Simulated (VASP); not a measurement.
Write the native input for VASP 6.6.1 that does the following.

```
Task                   : electric field gradients
Functional             : PBE
Potentials or basis    : VASP PAW PBE potentials, release 64 (Pt, Te)
Cutoff                 : 400 eV
k mesh                 : 9 × 9 × 9
Occupations            : fermi-dirac, width 0.05 eV
Spin                   : no spin polarisation
Dipole correction      : no
Further INCAR settings : ALGO = Normal; EDIFF = 1e-08; NBANDS = 15
```

The structure of TePt (zincblende type) lies in POSCAR:

```
TePt
1.0
    0.0000000000      2.9953886092      2.9953886092
    2.9953886092      0.0000000000      2.9953886092
    2.9953886092      2.9953886092      0.0000000000
Pt Te
1 1
Direct
    0.0000000000      0.0000000000      0.0000000000
    0.2500000000      0.2500000000      0.2500000000
```

The input as run:

INCAR

```
ALGO = Normal
EDIFF = 1E-8
ENCUT = 400
GGA = PE
GGA_COMPAT = F
ISIF = 2
ISMEAR = -1
LASPH = T
LCHARG = F
LEFG = T
LREAL = F
LWAVE = F
NBANDS = 15
NELM = 120
PREC = Accurate
SIGMA = 0.05
```

KPOINTS

```
k-points
0
Gamma
  9 9 9
```

Potentials or basis: VASP PAW PBE potentials, release 64 (Pt, Te).

The run is started by

```bash
$ cat potpaw_PBE.64/Pt/POTCAR potpaw_PBE.64/Te/POTCAR > POTCAR
$ mpirun -np 1 vasp_std > vasp.out
```

It gave:

| Item | Value |
| --- | --- |
| Pressure | 1.5 GPa |
| Band gap on the k mesh | zero (bands 8 and 9 overlap by 3.82 eV) |
| Largest electric field gradient by atom | under 0.05 V/Å² on every atom |

Caveat: spin-orbit coupling is left out, which moves the levels of the heavy elements.

It took 28 s on 1 thread of Intel Xeon 8481C, with other jobs on the host, peak memory 0.16 GiB.
